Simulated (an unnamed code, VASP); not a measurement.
## ZrTi3C4 in VASP and in the unnamed code

```
Zr Ti C
1.0
     3.13639   -4.42922    0.00000
     3.13639    4.42922    0.00000
     0.00000    0.00000    3.14868
Zr Ti C
1 3 4
Direct
  0.50000 0.50000 0.00000
  0.00000 0.00000 0.00000
  0.00000 0.50000 0.50000
  0.50000 0.00000 0.50000
  0.75573 0.24427 0.00000
  0.24427 0.75573 0.00000
  0.76136 0.76136 0.50000
  0.23864 0.23864 0.50000
```

Alike in both runs: task single point; functional PBE; k mesh 4 × 4 × 6; occupations gaussian, width 0.1 eV; collinear spin.

```csv
,VASP,unnamed code
version,VASP 6.6.1,unnamed code
potentials or method,"VASP PAW PBE potentials, release 64 (Zr_sv, Ti_sv, C)","scalar-relativistic, plane waves, PAW"
plane-wave cutoff (eV),520,420
valence electrons in the cell,64,64
```

|  | VASP | unnamed code | unnamed code less VASP |
| --- | --- | --- | --- |
| gap on the k mesh at the Fermi level (eV) | none | none | - |
| pressure (GPa) | 0.0 | -0.2 | -0.25 |
| traceless stress, the component that is largest in VASP (GPa) | -0.09 | -0.10 | -0.003 |
| rms of the force components (eV/Å) | 0.005 | 0.007 | +0.0014 |
| net moment per atom (μB) | 0.00 | 0.00 | 0.000 |

Atom by atom the forces differ by 0.001 eV/Å (rms over components). A gap of «none» marks a metal or a gap that the smearing closes. With one functional, cell and mesh, what is left measures potentials, basis and numerics. The unnamed code's warnings: seeded moment not kept.

Run times:

- unnamed code: 27 s of wall time on 1 thread of an Arm Neoverse V1, started by `dft run input.yaml --threads 1 --pin off --max-ram 2560MiB --backend cpu --events-out ev --progress --plain --runs-dir out`.

Each run was timed once on a shared host, so it is rough. A time includes anything else that the run computed. The unnamed code was a development build. These times show the scale of the cost.
